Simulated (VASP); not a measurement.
The system is Al2BP.

```
CELL_PARAMETERS angstrom
3.84463 0.00000 0.00000
-1.92232 3.32955 0.00000
0.00000 0.00000 8.10488
ATOMIC_POSITIONS crystal
Al 0.33333 0.66667 0.00000
Al 0.00000 0.00000 0.53361
B 0.33333 0.66667 0.53361
P 0.66667 0.33333 0.07371
```

- Program: VASP 6.6.1
- Task: relaxation of cell and atoms
- Functional: PBE
- Dispersion: D3(BJ)
- Potentials or basis: VASP PAW PBE potentials, release 64 (Al, B, P)
- Cutoff: 500 eV
- k mesh: 6 × 6 × 2
- Occupations: gaussian, width 0.1 eV
- Spin: no spin polarisation

At the start: pressure -4.1 GPa; volume 25.94 Å³/atom.

Task: Where does the relaxation end?

Result: Over 30 steps the energy falls by 465.4 meV/atom and the volume is 14.71 Å³/atom (-43.3 %); space group P3m1 (No. 156, to 0.1 Å) before and after.

Step by step:
```tsv
step	energy change (eV)	largest force (eV/Å)	pressure (GPa)	volume (Å³)
1	0.0000	0.1843	-4.05	103.75
2	-0.1001	0.5096	0.97	94.21
3	-0.1071	0.3827	-0.19	96.00
4	-0.2115	0.5308	-0.23	92.46
5	-0.6504	0.9628	-0.24	82.07
6	-1.3727	1.4015	7.24	61.55
7	-1.0886	3.3657	18.25	54.17
8	-1.3746	1.4272	8.14	60.65
9	-1.3729	1.4587	9.65	59.37
10	-1.3984	1.4283	9.69	58.93
11	-1.4194	1.6267	9.61	58.20
12	-1.4682	1.5574	8.25	58.69
13	-1.5828	1.3412	4.47	60.17
14	-1.6789	0.9057	-1.75	63.20
15	-1.6796	0.8717	-2.18	63.45
16	-1.6967	0.7631	-2.12	63.23
17	-1.7384	0.5450	-1.85	62.58
18	-1.7791	0.6697	-1.04	61.28
19	-1.7803	0.7638	-0.83	61.02
20	-1.8078	0.6306	-0.30	60.19
21	-1.8248	0.3213	0.83	58.78
22	-1.8367	0.1718	0.29	59.01
23	-1.8470	0.1892	-0.89	59.54
24	-1.8569	0.0762	-0.54	59.28
25	-1.8602	0.0888	-0.05	58.99
26	-1.8604	0.0778	-0.16	59.04
27	-1.8604	0.0797	-0.14	59.03
28	-1.8607	0.0686	0.00	58.95
29	-1.8611	0.0454	0.30	58.78
30	-1.8614	0.0380	0.20	58.84
```

Final structure:
```
CELL_PARAMETERS angstrom
3.77590 0.00000 0.00000
-1.88795 3.27003 0.00000
0.00000 0.00000 4.76566
ATOMIC_POSITIONS crystal
Al 0.33333 0.66667 0.94556
Al 0.00000 0.00000 0.54312
B 0.33333 0.66667 0.50514
P 0.66667 0.33333 0.14711
```

Caveat: the k points lie up to 0.66 Å⁻¹ apart in the final cell, too coarse for converged energies and pressures of a metal; the volume moved by over 15 % at a fixed basis, so the end points are rough.

The PBE+D3(BJ) cell relaxation behind this (4 atoms in its input) needed 4.2 min (wall time) on one MPI rank of Intel Xeon 8481C. Command: `mpirun -np 1 vasp_std > vasp.out`. The host was shared, so the time is rough.
